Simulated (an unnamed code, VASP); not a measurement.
## Two plane-wave programs on Zr2Si2C

```
CELL_PARAMETERS angstrom
4.63168 0.00000 0.00000
-2.31584 4.01115 0.00000
0.00000 0.00000 6.13243
ATOMIC_POSITIONS crystal
Zr 0.66667 0.33333 0.50000
Zr 0.33333 0.66667 0.50000
Si 0.00000 0.00000 0.71372
Si 0.00000 0.00000 0.28628
C 0.00000 0.00000 0.00000
```

Alike in both runs: functional PBE; k mesh 12 × 12 × 6; occupations gaussian, width 0.1 eV; no spin polarisation.

The unnamed code relaxed the structure, and its values are those at the end. VASP's run is a single point on that final structure, the one shown.

```csv
,VASP,unnamed code
version,VASP 6.6.1,unnamed code
potentials or method,"VASP PAW PBE potentials, release 64 (Zr_sv, Si, C)","scalar-relativistic, plane waves, PAW"
plane-wave cutoff (eV),520,420
valence electrons in the cell,36,36
```

|  | VASP | unnamed code | unnamed code less VASP |
| --- | --- | --- | --- |
| gap on the k mesh at the Fermi level (eV) | none | none | - |
| pressure (GPa) | 0.0 | 0.0 | -0.02 |

A gap of «none» marks a metal or a gap that the smearing closes. With one functional, cell and mesh, what is left measures potentials, basis and numerics.

Run times:

- unnamed code: 21 s of wall time on 1 thread of an AMD EPYC 9R45 (Zen 5), started by `dft run input.yaml --threads 1 --pin off --max-ram 2560MiB --backend cpu --events-out ev --progress --plain --runs-dir out`.

Each run was timed once on a shared host, so it is rough. The unnamed code's time covers its whole relaxation, of 4 steps. The unnamed code was a development build.
